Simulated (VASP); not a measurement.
Write the native input for VASP 6.6.1 that does the following.

```yaml
Task: single point
Functional: PBE
Potentials_or_basis: VASP PAW PBE potentials, release 64 (Hf_pv, O)
Cutoff: 520 eV
k_mesh: 2 × 2 × 2
Occupations: gaussian, width 0.05 eV
Spin: no spin polarisation
Dipole_correction: no
Further_INCAR_settings: LREAL = Auto; ALGO = Normal; EDIFF = 1e-06; NBANDS = 106
```

The structure of HfO2 lies in POSCAR:

```
HfO2
1.0
    0.0000000000      5.2954560000      5.2954560000
    5.2954560000      0.0000000000      5.2954560000
    5.2954560000      5.2954560000      0.0000000000
Hf O
8 16
Direct
   -0.0722974565      0.0595899579     -0.0286260522
   -0.0918640434     -0.0121642027      0.5462857212
   -0.0758101852      0.5561293494     -0.0100721260
   -0.1273895959      0.5005787981      0.5525019942
    0.4027450138      0.0774302534      0.0314183519
    0.4052516913      0.0488423471      0.5188840206
    0.3864231900      0.5500559347      0.0465512318
    0.4523254466      0.5232411524      0.4741885307
    0.0643616905      0.0800508020      0.1847067561
    0.0614045325      0.1591579649      0.5675156209
   -0.0693359552      0.7671672657      0.2002570695
    0.1533476059      0.6683487692      0.6721522188
    0.5860150665      0.1879511415      0.1371687349
    0.5851079680      0.1935003331      0.6006495947
    0.5779000902      0.6133788101      0.1396658758
    0.5855434357      0.4442517321      0.7170909361
    0.2417197877      0.4281515133      0.4343575888
    0.2301564776      0.3688835296      1.0184430765
    0.3890097472      0.8979443885      0.3470262051
    0.3033922858      0.8834871822      0.8512512426
    0.7804981290      0.4914121654      0.3474744196
    0.9286898050      0.3763454932      0.8573244684
    0.7330226141      0.7762035980      0.5967227374
    0.7466119065      0.9134957405      0.8957469385
```

The input as run:

INCAR

```
SYSTEM = HfO2
  ALGO = Normal
  EDIFF = 1E-6
  ENCUT = 520
  GGA = PE
  ISIF = 2
  ISMEAR = 0
  LASPH = .True.
  LCHARG = .False.
  LREAL = Auto
  LWAVE = .False.
  NBANDS = 106
  NELM = 100
  PREC = Accurate
  SIGMA = 0.05
```

KPOINTS

```
k-points
0
Gamma
  2 2 2
  0 0 0
```

Potentials or basis: VASP PAW PBE potentials, release 64 (Hf_pv, O).

Launch:

```bash
$ cat potpaw_PBE.64/Hf_pv/POTCAR potpaw_PBE.64/O/POTCAR > POTCAR
$ mpirun -np 1 vasp_std > vasp.out
```

Results of the run:

```json
{
  "Pressure": "-9.6 GPa",
  "Largest force": "4.774 eV/Å",
  "Band gap on the k mesh": "2.70 eV (least direct gap 2.76 eV)"
}
```

Caveat: the k points lie up to 0.51 Å⁻¹ apart; spin-orbit coupling is left out, which moves the levels of the heavy elements; forces of over 1 eV/Å act on the atoms, so gaps and moduli don't describe the material at rest.

Run time: 13 min on 1 thread of Intel Xeon 8259CL, with other jobs on the host, peak memory 0.51 GiB.
